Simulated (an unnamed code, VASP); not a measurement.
Zn4SeS3 in VASP and in the unnamed code

```xyz
8
Lattice="-2.7580 2.7580 5.5128 2.7580 -2.7580 5.5128 2.7580 2.7580 -5.5128" Properties=species:S:1:pos:R:3 pbc="T T T"
Zn    1.4239   -1.4239    6.9269
Zn    1.3341    1.3341   -1.4140
Zn   -1.4239    1.4239    6.9269
Zn    1.4239    1.4239    4.0988
Se    0.0000    0.0000    5.5128
S     0.0000    2.7580    2.7564
S     2.7580    0.0000    2.7564
S     0.0000    0.0000    0.0000
```

Alike in both runs: functional PBE; k mesh 8 × 8 × 8; occupations gaussian, width 0.02 eV; no spin polarisation.

The unnamed code relaxed the structure, and its values are those at the end. VASP's run is a single point on that final structure, the one shown.

|  | VASP | unnamed code |
| --- | --- | --- |
| version | VASP 6.6.1 | unnamed code |
| potentials or method | VASP PAW PBE potentials, release 64 (Zn, Se, S) | scalar-relativistic, plane waves, PAW |
| plane-wave cutoff (eV) | 520 | 420 |
| valence electrons in the cell | 72 | 82 |

VASP gave:

```
gap on the k mesh at the Fermi level (eV) : 1.77
least direct gap on the mesh (eV)         : 1.77
pressure (GPa)                            : 0.2
```

Question: Estimate the unnamed code's values.

Answer: gap on the k mesh at the Fermi level (eV): 1.76; least direct gap on the mesh (eV): 1.76; pressure (GPa): 0.0.

With one functional, cell and mesh, what is left measures potentials, basis and numerics. VASP's potentials hold 72 valence electrons a cell and the unnamed code's 82, so a difference there can come from the potentials and not from the codes.

Cost of the runs:

|  | VASP | unnamed code |
| --- | --- | --- |
| wall time | not given | 6.4 min |
| run on | 1 core | 1 thread |
| processor | AMD EPYC 7R13 | Intel Xeon at 2.5 GHz (Skylake/Cascade Lake) |
| launch command | `mpirun -np 1 vasp_std > vasp.out` | `dft run input.yaml --threads 1 --pin off --max-ram 2560MiB --backend cpu --events-out ev --progress --plain --runs-dir out` |

Each time is that of a single run on a host shared with other jobs, which can slow it. The unnamed code's time covers its whole relaxation, of 4 steps. The unnamed code was a development build.
